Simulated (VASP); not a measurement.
Here is a VASP 6.6.1 calculation.

The input POSCAR:

```
NiMoIrPdW
1.0
    4.1467000000      0.0000000000      0.0000000000
   -2.0733500000      3.5911500000      0.0000000000
    0.0000000000      0.0000000000      5.4162900000
Ni Mo Pd Ir W
1 1 1 1 1
Direct
    0.0000000000      0.0000000000      0.0222100000
    0.6666700000      0.3333300000      0.4599600000
    0.3333300000      0.6666700000      0.7460100000
    0.3333300000      0.6666700000      0.2564100000
    0.6666700000      0.3333300000      0.9998500000
```

Contents of INCAR.step1:

```
PREC     = Accurate       # precision mode
ENCUT    = 520            # plane-wave cutoff, eV
EDIFF    = 1E-7           # SCF threshold, eV
ISMEAR   = -1             # smearing method
SIGMA    = 0.05           # smearing width, eV
LREAL    = F              # projectors in reciprocal space
LASPH    = T              # aspherical terms in the spheres
NELM     = 150            # most SCF steps
ALGO     = Normal         # electronic algorithm
ISIF     = 2              # what is computed and relaxed
LWAVE    = F              # write WAVECAR
LCHARG   = T              # write CHGCAR
ISPIN    = 2              # spin polarisation
MAGMOM   = 1 1 0 0.6 0    # initial moments
LMAXMIX  = 4              # l up to which the mixer works
LDAU     = T              # DFT+U
LDAUTYPE = 2            
LDAUL    = 2 2 2 2 2      # shell
LDAUU    = 4 4 4 4 4      # U, eV
LDAUJ    = 0 0 0 0 0    
LDAUPRINT= 1            
GGA      = PE             # functional
NBANDS   = 40             # bands
KPAR     = 4
```

File KPOINTS.step1:

```
Automatic mesh
0
Gamma
  7 7 5
```

File INCAR.step2:

```
PREC     = Accurate       # precision mode
ENCUT    = 520            # plane-wave cutoff, eV
EDIFF    = 1E-7           # SCF threshold, eV
ISMEAR   = -5             # smearing method
SIGMA    = 0.05           # smearing width, eV
LREAL    = F              # projectors in reciprocal space
LASPH    = T              # aspherical terms in the spheres
NELM     = 150            # most SCF steps
ALGO     = Normal         # electronic algorithm
ISIF     = 2              # what is computed and relaxed
LWAVE    = F              # write WAVECAR
LCHARG   = F              # write CHGCAR
ISPIN    = 2              # spin polarisation
MAGMOM   = 1 1 0 0.6 0    # initial moments
LORBIT   = 10             # projections on sites
LMAXMIX  = 4              # l up to which the mixer works
LDAU     = T              # DFT+U
LDAUTYPE = 2            
LDAUL    = 2 2 2 2 2      # shell
LDAUU    = 4 4 4 4 4      # U, eV
LDAUJ    = 0 0 0 0 0    
LDAUPRINT= 1            
GGA      = PE             # functional
NEDOS    = 1001           # points of the DOS
ICHARG   = 11             # starting density
KPAR     = 4
```

Contents of KPOINTS.step2:

```
Automatic mesh
0
Gamma
  11 11 8
```

Potentials or basis: VASP PAW PBE potentials, release 64 (Ni, Mo_sv, Pd, Ir, W_sv).

Launch:

```bash
$ cat potpaw_PBE.64/Ni/POTCAR potpaw_PBE.64/Mo_sv/POTCAR potpaw_PBE.64/Pd/POTCAR potpaw_PBE.64/Ir/POTCAR potpaw_PBE.64/W_sv/POTCAR > POTCAR
$ cp INCAR.step1 INCAR
$ cp KPOINTS.step1 KPOINTS
$ mpirun -np 4 vasp_std > vasp.out
$ cp INCAR.step2 INCAR
$ cp KPOINTS.step2 KPOINTS
$ mpirun -np 4 vasp_std > vasp.out
```

Task: What does it give for the net moment?

Result: 0.00 μB per cell.

Eigenvalues of the final occupation matrices:
```
    site  spin  trace               eigenvalues
site 1 d     1   4.32  0.84 0.84 0.87 0.87 0.90
site 1 d     2   4.32  0.84 0.84 0.87 0.87 0.90
site 2 d     1   1.90  0.28 0.28 0.39 0.39 0.57
site 2 d     2   1.90  0.28 0.28 0.39 0.39 0.57
site 3 d     1   4.45  0.86 0.88 0.88 0.92 0.92
site 3 d     2   4.45  0.86 0.88 0.88 0.92 0.92
site 4 d     1   3.72  0.70 0.72 0.72 0.79 0.79
site 4 d     2   3.72  0.70 0.72 0.72 0.79 0.79
site 5 d     1   1.59  0.25 0.25 0.33 0.33 0.43
site 5 d     2   1.59  0.25 0.25 0.33 0.33 0.43
```

Caveat: the moments typed at the start vanished in this run; spin-orbit coupling is left out, which moves the levels of the heavy elements; the U is typed as a test and isn't derived for this compound. The state reached can hang on the start; a lower one may exist.

Run time: the VASP run behind this (5 atoms in its input) took 11 min of wall time on 4 MPI ranks of virtual AMD Turin. The host was shared with other jobs, which can slow a run.
